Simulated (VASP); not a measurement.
Al5P2, 7 atoms in the cell. The typed cell holds 7 atoms: a = 5.604 Å, b = 5.604 Å, c = 5.385 Å, α = 90.00°, β = 90.00°, γ = 130.29°. The cell was generated, and may not be a known phase.

- Program: VASP 6.6.1
- Task: single point
- Functional: PBE
- Potentials or basis: VASP PAW PBE potentials, release 64 (Al, P)
- Cutoff: 500 eV
- k mesh: 4 × 4 × 3
- Occupations: gaussian, width 0.2 eV
- Spin: no spin polarisation
- Dipole correction: no
- Further INCAR settings: ALGO = Normal; EDIFF = 1e-06; NBANDS = 22

Potentials or basis: VASP PAW PBE potentials, release 64 (Al, P).

The run is started by

```bash
$ cat potpaw_PBE.64/Al/POTCAR potpaw_PBE.64/P/POTCAR > POTCAR
$ mpirun -np 1 vasp_std > vasp.out
```

Hardware: 1 thread of Intel Xeon 8481C, with other jobs on the host.

Question: How long does it take, and how much memory?

Answer: It took 44 s on 1 thread of Intel Xeon 8481C, with other jobs on the host, peak memory 0.25 GiB. Counts: scf iterations 13, k points 14.
